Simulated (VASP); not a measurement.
# MoSeS (n.b) in VASP: single point with PBEsol

Aim: the single point of MoSeS (n.b) with PBEsol.

Everything below comes from runs of VASP 6.6.1. Logs are shortened: lines on timing, memory, paths and dates and some standing lists are left out, and cuts for length are marked.

## (1) The cell of the first run

The cell holds a slab with vacuum, 3 atoms: a = 3.174 Å, b = 3.174 Å, c = 24.940 Å, α = 90.00°, β = 90.00°, γ = 120.00°.

## (2) Single point, PBEsol

Input file INCAR:

```
  PREC = Accurate
  ENCUT = 400
  EDIFF = 1E-6
  ISMEAR = 0
  SIGMA = 0.04
  LREAL = False
  LASPH = True
  NELM = 120
  ALGO = Normal
  ISIF = 2
  LWAVE = False
  LCHARG = False
  LDIPOL = True
  IDIPOL = 3
  DIPOL = 0.5 0.5 0.626
  GGA = PS
  NBANDS = 20
  GGA_COMPAT = False
  NELMDL = -8
```

Input file KPOINTS:

```
regular mesh
0
Gamma
  12 12 1
```

Input file POSCAR:

```
MoSeS
1.0
    3.1743814729      0.0000000000      0.0000000000
   -1.5871907364      2.7490949968      0.0000000000
    0.0000000000      0.0000000000     24.9400000000
S Mo Se
1 1 1
Direct
    0.3333333333      0.6666666667      0.5620221029
    0.6666666667      0.3333333333      0.6235963021
    0.3333333333      0.6666666667      0.6920755975
```

Potentials or basis: VASP PAW PBE potentials, release 64 (S, Mo_sv, Se).

The run is started by

```console
> cat potpaw_PBE.64/S/POTCAR potpaw_PBE.64/Mo_sv/POTCAR potpaw_PBE.64/Se/POTCAR > POTCAR
> mpirun -np 1 vasp_std > vasp.out
```

OUTCAR:

```text
PREC = Accurate
   ENCUT = 400
   EDIFF = 1E-6
   ISMEAR = 0
   LREAL = False
   LASPH = True
   NELM = 120
   ISIF = 2
   GGA = PS
   NELMDL = -8

 ion  position               nearest neighbor table
   1  0.333  0.667  0.562-   2 2.39   2 2.39   2 2.39
   2  0.667  0.333  0.624-   1 2.39   1 2.39   1 2.39   3 2.51   3 2.51   3 2.51
   3  0.333  0.667  0.692-   2 2.51   2 2.51   2 2.51

  LATTYP: Found a hexagonal cell.
 ALAT       =     3.1743814729
 C/A-ratio  =     7.8566486772

  Lattice vectors:

 A1 = (   3.1743814729,   0.0000000000,   0.0000000000)
 A2 = (  -1.5871907364,   2.7490949968,   0.0000000000)
 A3 = (   0.0000000000,   0.0000000000,  24.9400000000)

Analysis of symmetry for initial positions (statically):
=====================================================================
 Subroutine PRICEL returns:
 Original cell was already a primitive cell.

 Routine SETGRP: Setting up the symmetry group for a
 hexagonal supercell.

 Subroutine GETGRP returns: Found  6 space group operations
 (whereof  6 operations were pure point group operations)
 out of a pool of 24 trial point group operations.

The static configuration has the point symmetry C_3v.

Analysis of symmetry for dynamics (positions and initial velocities):
=====================================================================
 Subroutine PRICEL returns:
 Original cell was already a primitive cell.

 Routine SETGRP: Setting up the symmetry group for a
 hexagonal supercell.

 Subroutine GETGRP returns: Found  6 space group operations
 (whereof  6 operations were pure point group operations)
 out of a pool of 24 trial point group operations.

The dynamic configuration has the point symmetry C_3v.

 Subroutine INISYM returns: Found  6 space group operations
 (whereof  6 operations are pure point group operations),
 and found     1 'primitive' translations

----------------------------------------------------------------------------------------

                                     Primitive cell

  volume of cell :     217.6433

  direct lattice vectors                    reciprocal lattice vectors
     3.174381473  0.000000000  0.000000000     0.315022000  0.181878036  0.000000000
    -1.587190736  2.749094997  0.000000000     0.000000000  0.363756073  0.000000000
     0.000000000  0.000000000 24.940000000     0.000000000  0.000000000  0.040096231

  length of vectors
     3.174381473  3.174381473 24.940000000     0.363756073  0.363756073  0.040096231

  position of ions in fractional coordinates (direct lattice)
     0.333333333  0.666666667  0.562022103
     0.666666667  0.333333333  0.623596302
     0.333333333  0.666666667  0.692075598

  ion indices of the primitive-cell ions
   primitive index   ion index
                 1           1
                 2           2
                 3           3

----------------------------------------------------------------------------------------

 KPOINTS: regular mesh

Automatic generation of k-mesh.
 Grid dimensions read from file:
 generate k-points for:   12   12    1

 Generating k-lattice:

  Cartesian coordinates                     Fractional coordinates (reciprocal lattice)
     0.026251833  0.015156503  0.000000000     0.083333333  0.000000000  0.000000000
     0.000000000  0.030313006  0.000000000     0.000000000  0.083333333  0.000000000
     0.000000000  0.000000000  0.040096231     0.000000000  0.000000000  1.000000000

  Length of vectors
     0.030313006  0.030313006  0.040096231

  Shift w.r.t. Gamma in fractional coordinates (k-lattice)
     0.000000000  0.000000000  0.000000000

 Subroutine IBZKPT returns following result:
 ===========================================

 Found     19 irreducible k-points:

 Following reciprocal coordinates:
            Coordinates               Weight
  0.000000  0.000000  0.000000      1.000000
  0.083333 -0.000000  0.000000      6.000000
  0.166667 -0.000000  0.000000      6.000000
  0.250000 -0.000000  0.000000      6.000000
  0.333333 -0.000000  0.000000      6.000000
  0.416667 -0.000000  0.000000      6.000000
[... 11 lines left out ...]
  0.333333  0.250000  0.000000     12.000000
  0.333333  0.333333  0.000000      2.000000
   k-points           NKPTS =     19   k-points in BZ     NKDIM =     19   number of bands    NBANDS=     20
   number of dos      NEDOS =    301   number of ions     NIONS =      3
   total plane-waves  NPLWV =  96768
   dimension x,y,z NGX =    24 NGY =   24 NGZ =  168
   dimension x,y,z NGXF=    48 NGYF=   48 NGZF=  336
   ions per type =               1   1   1
   NGX,Y,Z   is equivalent  to a cutoff of  12.57, 12.57, 11.20 a.u.
   NGXF,Y,Z  is equivalent  to a cutoff of  25.14, 25.14, 22.40 a.u.
 SYSTEM =  unknown system
   PREC   = accura    normal or accurate (medium, high low for compatibility)
   ISTART =      0    job   : 0-new  1-cont  2-samecut
   ICHARG =      2    charge: 1-file 2-atom 10-const
   ISPIN  =      1    spin polarized calculation?
   LNONCOLLINEAR =      F non collinear calculations
   LSORBIT =      F    spin-orbit coupling
   LASPH  =      T    aspherical Exc in radial PAW
   ENCUT  =  400.0 eV  29.40 Ry    5.42 a.u.   5.18  5.18 40.67*2*pi/ulx,y,z
   NELM   =    120;   NELMIN=  2; NELMDL= -8     # of ELM steps
   EDIFF  = 0.1E-05   stopping-criterion for ELM
   LREAL  =      F    real-space projection
   EDIFFG = 0.1E-04   stopping-criterion for IOM
   NSW    =      0    number of steps for IOM
   IBRION =     -1    ionic relax: 0-MD 1-quasi-New 2-CG
   NFREE  =      0    steps in history (QN), initial steepest desc. (CG)
   ISIF   =      2    stress and relaxation
   ISYM   =      2    0-nonsym 1-usesym 2-fastsym
   POTIM  = 0.5000    time-step for ionic-motion
   TEBEG  =    0.0;   TEEND  =   0.0 temperature during run
   PSTRESS=    0.0 pullay stress
   NELECT =      26.0000    total number of electrons
   NUPDOWN=      -1.0000    fix difference up-down
   EMIN   =  10.00;   EMAX   =-10.00  energy-range for DOS
   EFERMI =   0.00;   METHOD = LEGACY
   ISMEAR =     0;   SIGMA  =   0.04  broadening in eV -4-tet -1-fermi 0-gaus
   EFERMI_NEDOS =   21; number of points for ismear=-14 and -15
   IALGO  =     38    algorithm
   IMIX   =      4    mixing-type and parameters
     AMIX     =   0.40;   BMIX     =  1.00
     AMIX_MAG =   1.60;   BMIX_MAG =  1.00
  volume/ion in A,a.u.               =      72.55       489.58
  Fermi-wavevector in a.u.,A,eV,Ry     =   0.806277  1.523642  8.844907  0.650082
  Thomas-Fermi vector in A             =   1.914679
   LORBIT       =      0    0 simple, 1 ext, 2 COOP (PROOUT), +10 PAW based schemes
   GGA     = PS    functional components
   LHFCALC =     F    Hartree Fock is set to
   AEXX    =    0.0000 exact exchange contribution
   IVDW    =     0    specifies the selected vdW correction
   LEPSILON=     F    determine dielectric tensor
   LRPA    =     F    only Hartree local field effects (RPA)
 non-spin polarized calculation
 Gauss-broadening in eV      SIGMA  =   0.04
  energy-cutoff  :      400.00
  volume of cell :      217.64
 maximum number of plane-waves:      3985
 NGX is ok and might be reduce to    24
   NGX = 11   NGY = 11   NGZ = 81

 dipolmoment           0.000000      0.000000      0.000020 electrons x Angstroem

 number of electron      26.0000000 magnetization

 dipolmoment           0.000000      0.000000     -0.034241 electrons x Angstroem

 Free energy of the ion-electron system (eV)
  ---------------------------------------------------
  ext. energy  EPLUGINS =         0.00000000
  ---------------------------------------------------
  free energy    TOTEN  =       -22.47218961 eV

  energy without entropy =      -22.47218961  energy(sigma->0) =      -22.47218961

 E-fermi :  -2.3338     XC(G=0):  -3.2186

 val. band max:       -2.5050461981   @ k =   0.3333   0.3333   0.0000
 cond. band min:      -0.7996844714   @ k =   0.1667   0.1667   0.0000
 fundamental gap:      1.7053617267
 Fermi energy:        -2.3338102414

 k-point     1 :       0.0000    0.0000    0.0000
  band No.  band energies     occupation
      1     -63.1453      2.00000
      2     -37.3839      2.00000
      3     -37.1060      2.00000
      4     -37.1060      2.00000
      5     -16.9721      2.00000
      6     -15.6025      2.00000
[... 12 lines left out ...]
     19       3.1134      0.00000
     20       3.1314      0.00000

 k-point     2 :       0.0833   -0.0000    0.0000
  band No.  band energies     occupation
      1     -63.1427      2.00000
      2     -37.3785      2.00000
      3     -37.1326      2.00000
      4     -37.1120      2.00000
      5     -16.8640      2.00000
      6     -15.5479      2.00000
[... 12 lines left out ...]
     19       3.2621      0.00000
     20       3.2980      0.00000

 k-point     3 :       0.1667   -0.0000    0.0000
  band No.  band energies     occupation
      1     -63.1354      2.00000
      2     -37.3637      2.00000
      3     -37.2049      2.00000
      4     -37.1284      2.00000
      5     -16.5541      2.00000
      6     -15.3921      2.00000
[... 12 lines left out ...]
     19       3.6739      0.00000
     20       3.7114      0.00000

 k-point     4 :       0.2500   -0.0000    0.0000
  band No.  band energies     occupation
      1     -63.1255      2.00000
      2     -37.3435      2.00000
      3     -37.3026      2.00000
      4     -37.1510      2.00000
      5     -16.0880      2.00000
      6     -15.1612      2.00000
[... 314 lines left out ...]
 k-point    18 :       0.3333    0.2500    0.0000
  band No.  band energies     occupation
      1     -63.1021      2.00000
      2     -37.4268      2.00000
      3     -37.3081      2.00000
      4     -37.2953      2.00000
      5     -14.7079      2.00000
      6     -14.4407      2.00000
[... 12 lines left out ...]
     19       5.4792      0.00000
     20       6.5740      0.00000

 k-point    19 :       0.3333    0.3333    0.0000
  band No.  band energies     occupation
      1     -63.1007      2.00000
      2     -37.3974      2.00000
      3     -37.3536      2.00000
      4     -37.2927      2.00000
      5     -14.6226      2.00000
      6     -14.3815      2.00000
[... 12 lines left out ...]
     19       4.6585      0.00000
     20       6.9477      0.00000

------------------------ aborting loop because EDIFF is reached ----------------------------------------

 vacuum level on the upper side and lower side of the slab       (xc-potential included)        -0.355         0.338

  FORCE on cell =-STRESS in cart. coord.  units (eV):
  Direction    XX          YY          ZZ          XY          YZ          ZX
  --------------------------------------------------------------------------------------
  -------------------------------------------------------------------------------------
  Total        0.7604196      0.7604196     -0.0412980      0.0000000     -0.0000000      0.0000000
  in kB        5.5978155      5.5978155     -0.3040146      0.0000000     -0.0000000      0.0000000
  external PRESSURE =       3.6305388 kB  Pullay stress =       0.0000000 kB

 VOLUME and BASIS-vectors are now :
 -----------------------------------------------------------------------------
  energy-cutoff  :      400.00
  volume of cell :      217.64
      direct lattice vectors                 reciprocal lattice vectors
     3.174381473  0.000000000  0.000000000     0.315022000  0.181878036  0.000000000
    -1.587190736  2.749094997  0.000000000     0.000000000  0.363756073  0.000000000
     0.000000000  0.000000000 24.940000000     0.000000000  0.000000000  0.040096231

 POSITION                                       TOTAL-FORCE (eV/Angst)
 -----------------------------------------------------------------------------------
     -0.00000      1.83273     14.01683         0.000000     -0.000000      0.011987
      1.58719      0.91636     15.55249        -0.000000      0.000000     -0.066096
     -0.00000      1.83273     17.26037         0.000000     -0.000000      0.054109
 -----------------------------------------------------------------------------------
    total drift:                               -0.000000      0.000000     -0.000207

  FREE ENERGIE OF THE ION-ELECTRON SYSTEM (eV)
  ---------------------------------------------------
  free  energy   TOTEN  =       -22.4721896126 eV

  energy  without entropy=      -22.4721896126  energy(sigma->0) =      -22.47218961

 vacuum level on the upper side and lower side of the slab         2.760         3.471
```

It took 1.8 min on 1 thread of Intel Xeon 6975P-C, shared host; peak memory 0.3 GiB.

What came out:

```
Free energy            : -22.4722 eV
Largest force          : 0.066 eV/Å
Band gap on the k mesh : 1.71 eV, indirect (least direct gap 1.81 eV)
```

Forces on the atoms (eV/Å):
```
S    0.000  0.000  0.012
Mo   0.000  0.000 -0.066
Se   0.000  0.000  0.054
```

Caveat: the PAW data sets were made with another functional, which shifts forces and pressure a little.
